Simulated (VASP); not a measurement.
Input of a VASP 6.6.1 run:

Contents of INCAR:

```
SYSTEM = LaSc2F
PREC     = Accurate       ! precision mode
ENCUT    = 520            ! plane-wave cutoff, eV
EDIFF    = 1E-6           ! SCF threshold, eV
ISMEAR   = 0              ! smearing method
SIGMA    = 0.1            ! smearing width, eV
LREAL    = .FALSE.        ! projectors in reciprocal space
LASPH    = .TRUE.         ! aspherical terms in the spheres
NELM     = 60             ! most SCF steps
ALGO     = Normal         ! electronic algorithm
ISIF     = 2              ! what is computed and relaxed
LWAVE    = .FALSE.        ! write WAVECAR
LCHARG   = .FALSE.        ! write CHGCAR
GGA      = PE             ! functional
NBANDS   = 28             ! bands
```

Contents of KPOINTS:

```
regular mesh
0
G
  12 12 10
  0 0 0
```

Contents of POSCAR:

```
LaSc2F
1.0
    4.2354624384      0.0000000000      0.0000000000
    0.0000000000      4.2354624384      0.0000000000
    0.0000000000      0.0000000000      5.4754878888
La Sc F
1 2 1
Direct
    0.5000000000      0.5000000000      0.0000000000
    0.0000000000      0.0000000000      0.0000000000
    0.0000000000      0.0000000000      0.5000000000
    0.5000000000      0.5000000000      0.5000000000
```

Potentials or basis: VASP PAW PBE potentials, release 64 (La, Sc_sv, F).

Run with:

```sh
$ cat potpaw_PBE.64/La/POTCAR potpaw_PBE.64/Sc_sv/POTCAR potpaw_PBE.64/F/POTCAR > POTCAR
$ mpirun -np 1 vasp_std > vasp.out
```

Task: Predict the pressure.

Result: 0.0 GPa.

Task: What does it give for the band gap on the k mesh?

Result: Zero (bands 20 and 21 overlap by 0.72 eV).

Caveat: spin-orbit coupling is left out, which moves the levels of the heavy elements.

Time and hardware: the PBE single point behind this (4 atoms in its input) needed 6.2 min of wall time on one MPI rank of Intel Xeon Platinum 8488C (Sapphire Rapids). The host was shared, so the time is rough.
